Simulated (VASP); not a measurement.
Wanted: the native input for a VASP 6.6.1 run.

| Property | Result |
| --- | --- |
| Task | single point |
| Functional | PBE |
| Potentials or basis | VASP PAW PBE potentials, release 64 (Cr_pv, O) |
| Cutoff | 600 eV |
| k mesh | 5 × 5 × 8 |
| Occupations | fermi-dirac, width 0.0933 eV |
| Spin | collinear spin, ferromagnetic start |
| Starting moments | [2.0, 2.0, 0.0, 0.0, 0.0, 0.0] μB |
| Hubbard terms | Cr d U = 6.47 eV |
| Dipole correction | no |
| Further INCAR settings | ALGO = Normal; EDIFF = 1e-06; NBANDS = 37 |

The structure of CrO2 lies in POSCAR:

```
CrO2
1.0
    4.5441734600      0.0000000000      0.0000000000
    0.0000000000      4.5441734600      0.0000000000
    0.0000000000      0.0000000000      2.9871200500
Cr O
2 4
Direct
    0.0000000000      0.0000000000      0.0000000000
    0.5000000000      0.5000000000      0.5000000000
    0.3040000000      0.3040000000      0.0000000000
    0.6960000000      0.6960000000      0.0000000000
    0.8040000000      0.1960000000      0.5000000000
    0.1960000000      0.8040000000      0.5000000000
```

The input as run:

INCAR

```
SYSTEM = CrO2
ALGO = Normal
EDIFF = 1E-6
ENCUT = 600
GGA = PE
GGA_COMPAT = .False.
ISIF = 2
ISMEAR = -1
ISPIN = 2
LASPH = .True.
LCHARG = .True.
LDAU = .True.
LDAUJ = 0 0
LDAUL = 2 -1
LDAUPRINT = 1
LDAUTYPE = 2
LDAUU = 6.47 0
LELF = .True.
LMAXMIX = 4
LORBIT = 11
LREAL = .False.
LVHAR = .True.
LWAVE = .False.
MAGMOM = 2 2 0 0 0 0
NBANDS = 37
NELM = 200
PREC = Accurate
SIGMA = 0.0933
```

KPOINTS

```
k-points
0
Gamma
  5 5 8
  0 0 0
```

Potentials or basis: VASP PAW PBE potentials, release 64 (Cr_pv, O).

Launch:

```sh
$ cat potpaw_PBE.64/Cr_pv/POTCAR potpaw_PBE.64/O/POTCAR > POTCAR
$ mpirun -np 1 vasp_std > vasp.out
```

It gave:

```json
{
  "Pressure": "6.7 GPa",
  "Largest force": "0.217 eV/Å",
  "Band gap on the k mesh": "zero (filled and empty bands overlap)",
  "Net moment": "4.00 μB per cell",
  "Site moments": "Cr +2.82; O -0.37 μB",
  "Valence electrons inside the program's atomic spheres": "Cr 10.65; O 5.01"
}
```

Caveat: the cell stands under pressure; the run started ferromagnetic, and an antiferromagnetic order may lie lower in energy.

It took 6.6 min on 1 thread of Intel Xeon 8481C (shared host), peak memory 0.27 GiB.
